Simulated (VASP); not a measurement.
# Y: relaxation of cell and atoms with PBE

The system is Y.

```xyz
1
Lattice="0.0000 2.5269 2.5269 2.5269 0.0000 2.5269 2.5269 2.5269 0.0000" Properties=species:S:1:pos:R:3 pbc="T T T"
Y     0.0000    0.0000    0.0000
```

This isn't the form of Y at room conditions, which is hcp.

```
Program                : VASP 6.6.1
Task                   : relaxation of cell and atoms
Functional             : PBE
Potentials or basis    : VASP PAW PBE potentials, release 64 (Y_sv)
Cutoff                 : 600 eV
k mesh                 : 14 × 14 × 14
Occupations            : gaussian, width 0.1 eV
Spin                   : no spin polarisation
Dipole correction      : no
Further INCAR settings : ALGO = Normal; EDIFF = 1e-06; IBRION = 2; EDIFFG = -0.01; NSW = 80; ISIF = 3
```

```yaml
Relaxed_volume: 32.37 Å³/atom
Relaxed_cell: a = 3.577 Å, b = 3.577 Å, c = 3.577 Å, α = 60.00°, β = 60.00°, γ = 60.00°
Space_group_after_relaxing_to_0.1_Å: Fm-3m (No. 225)
Energy_gained_by_relaxing: 0.0 meV/atom
Ionic_steps: 2
Pressure_after_relaxing: 0.0 GPa
Band_gap_on_the_k_mesh: zero (an odd number of electrons rules out a gap without spin polarisation)
```

Final structure:
```yaml
crystal:
  lattice:
    - [0.00000, 2.52952, 2.52952]
    - [2.52952, 0.00000, 2.52952]
    - [2.52952, 2.52952, 0.00000]
  atoms:
    - { symbol: Y, position: [0.00000, 0.00000, 0.00000] }
```

Levels at points of the mesh, in eV from the Fermi level:
```csv
k point,band 1,band 2,band 3,band 4,band 5,band 6,band 7,band 8,band 9
"(0.00, 0.00, 0.00)",-42.68,-22.37,-22.37,-22.37,-4.78,1.78,1.78,1.78,3.80
"(0.50, 0.00, 0.00)",-42.61,-22.95,-22.45,-22.45,-1.99,0.62,1.61,1.61,5.26
"(0.50, 0.50, 0.00)",-42.59,-22.91,-22.58,-22.58,-1.77,-0.89,2.09,5.27,5.67
```

Wall time 85 s on 1 thread of Intel(R) Xeon(R) Platinum 8259CL CPU @ 2.50GHz (Skylake/Cascade Lake) (shared host), peak memory 0.22 GiB.
